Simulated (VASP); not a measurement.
Write the native input for VASP 6.6.1 that does the following.

```
Task                   : single point
Functional             : PBE
Potentials or basis    : VASP PAW PBE potentials, release 64 (W_sv, Si)
Cutoff                 : 520 eV
k mesh                 : 15 × 15 × 15
Occupations            : fermi-dirac, width 0.05 eV
Spin                   : no spin polarisation
Dipole correction      : no
Further INCAR settings : ALGO = Normal; EDIFF = 1e-06; NBANDS = 18
```

The structure of Si2W (MoSi2 type) lies in POSCAR:

```
Si2W
1.0
   -1.4872024115      1.4872024115      3.6934095888
    1.4872024115     -1.4872024115      3.6934095888
    1.4872024115      1.4872024115     -3.6934095888
W Si
1 2
Direct
    0.0000000000      0.0000000000      0.0000000000
    0.3313780206      0.3313780206      0.0000000000
   -0.3313780206     -0.3313780206      0.0000000000
```

One way to write it, as run:

INCAR

```
PREC     = Accurate       # precision mode
ENCUT    = 520            # plane-wave cutoff, eV
EDIFF    = 1E-6           # SCF threshold, eV
ISMEAR   = -1             # smearing method
SIGMA    = 0.05           # smearing width, eV
LREAL    = False          # projectors in reciprocal space
LASPH    = True           # aspherical terms in the spheres
NELM     = 100            # most SCF steps
ALGO     = Normal         # electronic algorithm
ISIF     = 2              # what is computed and relaxed
LWAVE    = False          # write WAVECAR
LCHARG   = False          # write CHGCAR
GGA      = PE             # functional
NBANDS   = 18             # bands
```

KPOINTS

```
regular mesh
0
Gamma
  15 15 15
```

Potentials or basis: VASP PAW PBE potentials, release 64 (W_sv, Si).

Command:

```sh
$ cat potpaw_PBE.64/W_sv/POTCAR potpaw_PBE.64/Si/POTCAR > POTCAR
$ mpirun -np 1 vasp_std > vasp.out
```

It gave:

| Item | Value |
| --- | --- |
| Pressure | 80.9 GPa |
| Largest force | 0.021 eV/Å |
| Band gap on the k mesh | zero (bands 11 and 12 overlap by 1.82 eV) |

Caveat: the cell stands under pressure; spin-orbit coupling is left out, which moves the levels of the heavy elements.

Wall time 110 s on 1 thread of AMD EPYC 9R45 96-Core Processor (Zen 5) (shared host), peak memory 0.27 GiB.
